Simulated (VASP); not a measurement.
SnH: relaxation of cell and atoms with PBE

Crystal: SnH.

```
Sn H
1.0
     0.00000    2.57044    2.57044
     2.57044    0.00000    2.57044
     2.57044    2.57044    0.00000
Sn H
1 1
Direct
  0.25000 0.25000 0.25000
  0.00000 0.00000 0.00000
```

The cell was generated, and may not be a known phase.

| Quantity | Value |
| --- | --- |
| Program | VASP 6.6.1 |
| Task | relaxation of cell and atoms |
| Functional | PBE |
| Potentials or basis | VASP PAW PBE potentials, release 64 (Sn_d, H) |
| Cutoff | 600 eV |
| k mesh | 18 × 18 × 18 |
| Occupations | gaussian, width 0.1 eV |
| Spin | no spin polarisation |
| Dipole correction | no |
| Further INCAR settings | ALGO = Normal; EDIFF = 1e-07; IBRION = 2; EDIFFG = -0.01; NSW = 100; ISIF = 3 |

* Relaxed volume: 17.32 Å³/atom
* Relaxed cell: a = 3.659 Å, b = 3.659 Å, c = 3.659 Å, α = 60.00°, β = 60.00°, γ = 60.00°
* Space group after relaxing (to 0.1 Å): F-43m (No. 216)
* Energy gained by relaxing: 0.8 meV/atom
* Ionic steps: 4
* Pressure after relaxing: 0.0 GPa
* Band gap on the k mesh: zero (an odd number of electrons rules out a gap without spin polarisation)

Step by step:
| step | energy change (eV) | largest force (eV/Å) | pressure (GPa) | volume (Å³) |
| --- | --- | --- | --- | --- |
| 1 | 0.0000 | 0.0000 | 0.82 | 33.97 |
| 2 | -0.0015 | 0.0000 | 0.30 | 34.40 |
| 3 | -0.0016 | 0.0000 | -0.13 | 34.74 |
| 4 | -0.0017 | 0.0000 | -0.03 | 34.64 |

Final structure:
```
CELL_PARAMETERS angstrom
0.00000 2.58725 2.58725
2.58725 0.00000 2.58725
2.58725 2.58725 0.00000
ATOMIC_POSITIONS crystal
Sn 0.25000 0.25000 0.25000
H 0.00000 0.00000 0.00000
```

Levels at points of the mesh, in eV from the Fermi level:
```
           k point  band 4  band 5  band 6  band 7  band 8  band 9  band 10  band 11
(0.00, 0.00, 0.00)  -21.61  -21.61  -11.13    1.92    5.41    5.41     5.41     9.19
(0.50, 0.00, 0.00)  -21.58  -21.58   -7.99   -5.25    2.70    3.81     3.81     8.68
(0.50, 0.50, 0.00)  -21.57  -21.57   -6.01   -5.69    1.03    1.03     1.59     4.36
```

Wall time 93 s on 1 thread of Intel Xeon 8481C, on a shared host, peak memory 0.26 GiB.

Caveat: spin-orbit coupling is left out, which moves the levels of the heavy elements; an odd number of electrons without spin polarisation forces a metal; a magnetic or distorted state may lie lower.
